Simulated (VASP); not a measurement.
# Si4Cl in VASP: single point with PBE

Aim: the single point of Si4Cl with PBE.

Program: VASP 6.6.1. These are calculated values, not measurements. Logs are shortened: lines on timing, memory, paths and dates and some standing lists are left out, and cuts for length are marked.

**1. The cell of the first run**

The cell holds a slab with vacuum, 10 atoms: a = 3.847 Å, b = 3.847 Å, c = 28.367 Å, α = 90.00°, β = 90.00°, γ = 120.00°.

**2. Single point, PBE**

INCAR reads:

```
SYSTEM = Si4Cl
PREC     = Accurate       ! precision mode
ENCUT    = 400            ! plane-wave cutoff, eV
EDIFF    = 1E-6           ! SCF threshold, eV
ISMEAR   = 0              ! smearing method
SIGMA    = 0.03           ! smearing width, eV
LREAL    = .False.        ! projectors in reciprocal space
LASPH    = .True.         ! aspherical terms in the spheres
NELM     = 120            ! most SCF steps
ALGO     = Normal         ! electronic algorithm
ISIF     = 2              ! what is computed and relaxed
LWAVE    = .False.        ! write WAVECAR
LCHARG   = .False.        ! write CHGCAR
LDIPOL   = .True.       
IDIPOL   = 3            
DIPOL    = 0.5 0.5 0.500
GGA      = PE             ! functional
NBANDS   = 34             ! bands
GGA_COMPAT= .False.      
NELMDL   = -8
```

KPOINTS reads:

```
Automatic mesh
0
Gamma
  9 9 1
  0 0 0
```

POSCAR reads:

```
Si4Cl
1.0
    3.8466609236     -0.0000000289      0.0000000000
   -1.9233304368      3.3313060940      0.0000000000
    0.0000000000      0.0000000000     28.3675000000
Si Cl
8 2
Direct
    0.0000000000      0.0000000000      0.3192168110
    0.6666666667      0.3333333333      0.3466979110
    0.6666666667      0.3333333333      0.4301953436
    0.3333333333      0.6666666667      0.4583094260
    0.3333333333      0.6666666667      0.5416919858
    0.0000000000      0.0000000000      0.5698060730
    0.0000000000      0.0000000000      0.6533034946
    0.6666666667      0.3333333333      0.6807845968
    0.6666666667      0.3333333333      0.7539345857
    0.0000000000      0.0000000000      0.2460668229
```

Potentials or basis: VASP PAW PBE potentials, release 64 (Si, Cl).

On the command line:

```console
$ cat potpaw_PBE.64/Si/POTCAR potpaw_PBE.64/Cl/POTCAR > POTCAR
$ mpirun -np 1 vasp_std > vasp.out
```

OUTCAR:

```text
SYSTEM = Si4Cl
   PREC = Accurate
   ENCUT = 400
   EDIFF = 1E-6
   ISMEAR = 0
   LREAL = .False.
   LASPH = .True.
   NELM = 120
   ISIF = 2
   GGA = PE
   NELMDL = -8

 ion  position               nearest neighbor table
   1  0.000  0.000  0.319-  10 2.08   2 2.35   2 2.35   2 2.35
   2  0.667  0.333  0.347-   1 2.35   1 2.35   1 2.35   3 2.37
   3  0.667  0.333  0.430-   4 2.36   4 2.36   4 2.36   2 2.37
   4  0.333  0.667  0.458-   3 2.36   3 2.36   3 2.36   5 2.37
   5  0.333  0.667  0.542-   6 2.36   6 2.36   6 2.36   4 2.37
   6  0.000  0.000  0.570-   5 2.36   5 2.36   5 2.36   7 2.37
   7  0.000  0.000  0.653-   8 2.35   8 2.35   8 2.35   6 2.37
   8  0.667  0.333  0.681-   9 2.08   7 2.35   7 2.35   7 2.35
   9  0.667  0.333  0.754-   8 2.08
  10  0.000  0.000  0.246-   1 2.08

  LATTYP: Found a hexagonal cell.
 ALAT       =     3.8466609236
 C/A-ratio  =     7.3745777347

  Lattice vectors:

 A1 = (   3.8466609236,  -0.0000000289,   0.0000000000)
 A2 = (  -1.9233304368,   3.3313060940,   0.0000000000)
 A3 = (   0.0000000000,   0.0000000000,  28.3675000000)

Analysis of symmetry for initial positions (statically):
=====================================================================
 Subroutine PRICEL returns:
 Original cell was already a primitive cell.

 Routine SETGRP: Setting up the symmetry group for a
 hexagonal supercell.

 Subroutine GETGRP returns: Found 12 space group operations
 (whereof  6 operations were pure point group operations)
 out of a pool of 24 trial point group operations.

The static configuration has the point symmetry C_3v.
 The point group associated with its full space group is D_3d.

Analysis of symmetry for dynamics (positions and initial velocities):
=====================================================================
 Subroutine PRICEL returns:
 Original cell was already a primitive cell.

 Routine SETGRP: Setting up the symmetry group for a
 hexagonal supercell.

 Subroutine GETGRP returns: Found 12 space group operations
 (whereof  6 operations were pure point group operations)
 out of a pool of 24 trial point group operations.

The dynamic configuration has the point symmetry C_3v.
 The point group associated with its full space group is D_3d.

 Subroutine INISYM returns: Found 12 space group operations
 (whereof  6 operations are pure point group operations),
 and found     1 'primitive' translations

----------------------------------------------------------------------------------------

                                     Primitive cell

  volume of cell :     363.5126

  direct lattice vectors                    reciprocal lattice vectors
     3.846660924 -0.000000029  0.000000000     0.259965727  0.150091280  0.000000000
    -1.923330437  3.331306094  0.000000000     0.000000002  0.300182564  0.000000000
     0.000000000  0.000000000 28.367500000     0.000000000  0.000000000  0.035251608

  length of vectors
     3.846660924  3.846660924 28.367500000     0.300182564  0.300182564  0.035251608

  position of ions in fractional coordinates (direct lattice)
     0.000000000  0.000000000  0.319216811
     0.666666667  0.333333333  0.346697911
     0.666666667  0.333333333  0.430195344
     0.333333333  0.666666667  0.458309426
     0.333333333  0.666666667  0.541691986
     0.000000000  0.000000000  0.569806073
     0.000000000  0.000000000  0.653303495
     0.666666667  0.333333333  0.680784597
     0.666666667  0.333333333  0.753934586
     0.000000000  0.000000000  0.246066823

  ion indices of the primitive-cell ions
   primitive index   ion index
                 1           1
                 2           2
                 3           3
                 4           4
                 5           5
                 6           6
                 7           7
                 8           8
                 9           9
                10          10

----------------------------------------------------------------------------------------

 KPOINTS: Automatic mesh

Automatic generation of k-mesh.
 Grid dimensions read from file:
 generate k-points for:    9    9    1

 Generating k-lattice:

  Cartesian coordinates                     Fractional coordinates (reciprocal lattice)
     0.028885081  0.016676809  0.000000000     0.111111111  0.000000000  0.000000000
     0.000000000  0.033353618  0.000000000     0.000000000  0.111111111  0.000000000
     0.000000000  0.000000000  0.035251608     0.000000000  0.000000000  1.000000000

  Length of vectors
     0.033353618  0.033353618  0.035251608

  Shift w.r.t. Gamma in fractional coordinates (k-lattice)
     0.000000000  0.000000000  0.000000000

 Subroutine IBZKPT returns following result:
 ===========================================

 Found     12 irreducible k-points:

 Following reciprocal coordinates:
            Coordinates               Weight
  0.000000  0.000000  0.000000      1.000000
  0.111111 -0.000000  0.000000      6.000000
  0.222222  0.000000  0.000000      6.000000
  0.333333  0.000000  0.000000      6.000000
  0.444444  0.000000  0.000000      6.000000
  0.111111  0.111111  0.000000      6.000000
  0.222222  0.111111  0.000000     12.000000
  0.333333  0.111111  0.000000     12.000000
  0.444444  0.111111  0.000000      6.000000
  0.222222  0.222222  0.000000      6.000000
  0.333333  0.222222  0.000000     12.000000
  0.333333  0.333333  0.000000      2.000000
   k-points           NKPTS =     12   k-points in BZ     NKDIM =     12   number of bands    NBANDS=     34
   number of dos      NEDOS =    301   number of ions     NIONS =     10
   total plane-waves  NPLWV = 150528
   dimension x,y,z NGX =    28 NGY =   28 NGZ =  192
   dimension x,y,z NGXF=    56 NGYF=   56 NGZF=  384
   ions per type =               8   2
   NGX,Y,Z   is equivalent  to a cutoff of  12.10, 12.10, 11.25 a.u.
   NGXF,Y,Z  is equivalent  to a cutoff of  24.20, 24.20, 22.50 a.u.
 SYSTEM =  Si4Cl
   PREC   = accura    normal or accurate (medium, high low for compatibility)
   ISTART =      0    job   : 0-new  1-cont  2-samecut
   ICHARG =      2    charge: 1-file 2-atom 10-const
   ISPIN  =      1    spin polarized calculation?
   LNONCOLLINEAR =      F non collinear calculations
   LSORBIT =      F    spin-orbit coupling
   LASPH  =      T    aspherical Exc in radial PAW
   ENCUT  =  400.0 eV  29.40 Ry    5.42 a.u.   6.27  6.27 46.26*2*pi/ulx,y,z
   NELM   =    120;   NELMIN=  2; NELMDL= -8     # of ELM steps
   EDIFF  = 0.1E-05   stopping-criterion for ELM
   LREAL  =      F    real-space projection
   EDIFFG = 0.1E-04   stopping-criterion for IOM
   NSW    =      0    number of steps for IOM
   IBRION =     -1    ionic relax: 0-MD 1-quasi-New 2-CG
   NFREE  =      0    steps in history (QN), initial steepest desc. (CG)
   ISIF   =      2    stress and relaxation
   ISYM   =      2    0-nonsym 1-usesym 2-fastsym
   POTIM  = 0.5000    time-step for ionic-motion
   TEBEG  =    0.0;   TEEND  =   0.0 temperature during run
   PSTRESS=    0.0 pullay stress
   NELECT =      46.0000    total number of electrons
   NUPDOWN=      -1.0000    fix difference up-down
   EMIN   =  10.00;   EMAX   =-10.00  energy-range for DOS
   EFERMI =   0.00;   METHOD = LEGACY
   ISMEAR =     0;   SIGMA  =   0.03  broadening in eV -4-tet -1-fermi 0-gaus
   EFERMI_NEDOS =   21; number of points for ismear=-14 and -15
   IALGO  =     38    algorithm
   IMIX   =      4    mixing-type and parameters
     AMIX     =   0.40;   BMIX     =  1.00
     AMIX_MAG =   1.60;   BMIX_MAG =  1.00
  volume/ion in A,a.u.               =      36.35       245.31
  Fermi-wavevector in a.u.,A,eV,Ry     =   0.821904  1.553173  9.191085  0.675526
  Thomas-Fermi vector in A             =   1.933145
   LORBIT       =      0    0 simple, 1 ext, 2 COOP (PROOUT), +10 PAW based schemes
   GGA     = PE    functional components
   LHFCALC =     F    Hartree Fock is set to
   AEXX    =    0.0000 exact exchange contribution
   IVDW    =     0    specifies the selected vdW correction
   LEPSILON=     F    determine dielectric tensor
   LRPA    =     F    only Hartree local field effects (RPA)
 non-spin polarized calculation
 Gauss-broadening in eV      SIGMA  =   0.03
  energy-cutoff  :      400.00
  volume of cell :      363.51
 maximum number of plane-waves:      6633
 NGX is ok and might be reduce to    28
   NGX = 13   NGY = 13   NGZ = 93

 number of electron      45.9999997 magnetization

 dipolmoment           0.000000      0.000000     -0.000005 electrons x Angstroem

 Free energy of the ion-electron system (eV)
  ---------------------------------------------------
  ext. energy  EPLUGINS =         0.00000000
  ---------------------------------------------------
  free energy    TOTEN  =       -49.79341294 eV

  energy without entropy =      -49.79341294  energy(sigma->0) =      -49.79341294

 E-fermi :   0.5620     XC(G=0):  -5.7213

 val. band max:        0.3769380263   @ k =   0.0000   0.0000   0.0000
 cond. band min:       1.2513576236   @ k =   0.4444   0.0000   0.0000
 fundamental gap:      0.8744195972
 Fermi energy:         0.5620312507

 k-point     1 :       0.0000    0.0000    0.0000
  band No.  band energies     occupation
      1     -15.3789      2.00000
      2     -15.3789      2.00000
      3     -11.3308      2.00000
      4     -10.8137      2.00000
      5     -10.0977      2.00000
      6      -9.4724      2.00000
[... 26 lines left out ...]
     33       3.8113      0.00000
     34       3.8144      0.00000

 k-point     2 :       0.1111   -0.0000    0.0000
  band No.  band energies     occupation
      1     -15.3522      2.00000
      2     -15.3521      2.00000
      3     -11.1896      2.00000
      4     -10.6772      2.00000
      5      -9.9656      2.00000
      6      -9.3366      2.00000
[... 26 lines left out ...]
     33       4.0732      0.00000
     34       4.3473      0.00000

 k-point     3 :       0.2222    0.0000    0.0000
  band No.  band energies     occupation
      1     -15.2832      2.00000
      2     -15.2831      2.00000
      3     -10.7726      2.00000
      4     -10.2748      2.00000
      5      -9.5779      2.00000
      6      -8.9381      2.00000
[... 26 lines left out ...]
     33       5.0315      0.00000
     34       5.5389      0.00000
[... 260 lines left out ...]
 k-point    11 :       0.3333    0.2222    0.0000
  band No.  band energies     occupation
      1     -15.1259      2.00000
      2     -15.1258      2.00000
      3      -8.9391      2.00000
      4      -8.6005      2.00000
      5      -8.1283      2.00000
      6      -7.4890      2.00000
[... 26 lines left out ...]
     33       5.4435      0.00000
     34       5.5876      0.00000

 k-point    12 :       0.3333    0.3333    0.0000
  band No.  band energies     occupation
      1     -15.1116      2.00000
      2     -15.1116      2.00000
      3      -8.2711      2.00000
      4      -8.2461      2.00000
      5      -8.2461      2.00000
      6      -7.3914      2.00000
[... 26 lines left out ...]
     33       6.3717      0.00000
     34       6.4145      0.00000

------------------------ aborting loop because EDIFF is reached ----------------------------------------

 vacuum level on the upper side and lower side of the slab       (xc-potential included)        -0.501        -0.500

  FORCE on cell =-STRESS in cart. coord.  units (eV):
  Direction    XX          YY          ZZ          XY          YZ          ZX
  --------------------------------------------------------------------------------------
  -------------------------------------------------------------------------------------
  Total        1.9786230      1.9786230     -0.2981394     -0.0000000     -0.0000000      0.0000000
  in kB        8.7207557      8.7207557     -1.3140456     -0.0000000     -0.0000000      0.0000000
  external PRESSURE =       5.3758219 kB  Pullay stress =       0.0000000 kB

 VOLUME and BASIS-vectors are now :
 -----------------------------------------------------------------------------
  energy-cutoff  :      400.00
  volume of cell :      363.51
      direct lattice vectors                 reciprocal lattice vectors
     3.846660924 -0.000000029  0.000000000     0.259965727  0.150091280  0.000000000
    -1.923330437  3.331306094  0.000000000     0.000000002  0.300182564  0.000000000
     0.000000000  0.000000000 28.367500000     0.000000000  0.000000000  0.035251608

 POSITION                                       TOTAL-FORCE (eV/Angst)
 -----------------------------------------------------------------------------------
      0.00000      0.00000      9.05538        -0.000000      0.000000     -0.037893
      1.92333      1.11044      9.83495         0.000000      0.000000      0.001069
      1.92333      1.11044     12.20357        -0.000000      0.000000     -0.000525
      0.00000      2.22087     13.00109         0.000000     -0.000000     -0.000310
      0.00000      2.22087     15.36645        -0.000000      0.000000      0.000310
      0.00000      0.00000     16.16397         0.000000     -0.000000      0.000525
      0.00000      0.00000     18.53259        -0.000000      0.000000     -0.001069
      1.92333      1.11044     19.31216        -0.000000      0.000000      0.037893
      1.92333      1.11044     21.38724        -0.000000     -0.000000     -0.042963
      0.00000      0.00000      6.98030         0.000000      0.000000      0.042963
 -----------------------------------------------------------------------------------
    total drift:                               -0.000000      0.000000     -0.000198

  FREE ENERGIE OF THE ION-ELECTRON SYSTEM (eV)
  ---------------------------------------------------
  free  energy   TOTEN  =       -49.7934129438 eV

  energy  without entropy=      -49.7934129438  energy(sigma->0) =      -49.79341294

 vacuum level on the upper side and lower side of the slab         5.612         5.614
```

It took 3.7 min on 1 thread of Intel Xeon 8259CL, shared host; peak memory 0.4 GiB.

Results:

| Quantity | Value |
| --- | --- |
| Free energy | -49.7934 eV |
| Largest force | 0.043 eV/Å |
| Band gap on the k mesh | 0.87 eV (least direct gap 1.60 eV) |

Forces on the atoms (eV/Å):
```
Si   0.000  0.000 -0.038
Si   0.000  0.000  0.001
Si   0.000  0.000 -0.001
Si   0.000  0.000  0.000
Si   0.000  0.000  0.000
Si   0.000  0.000  0.001
Si   0.000  0.000 -0.001
Si   0.000  0.000  0.038
Cl   0.000  0.000 -0.043
Cl   0.000  0.000  0.043
```
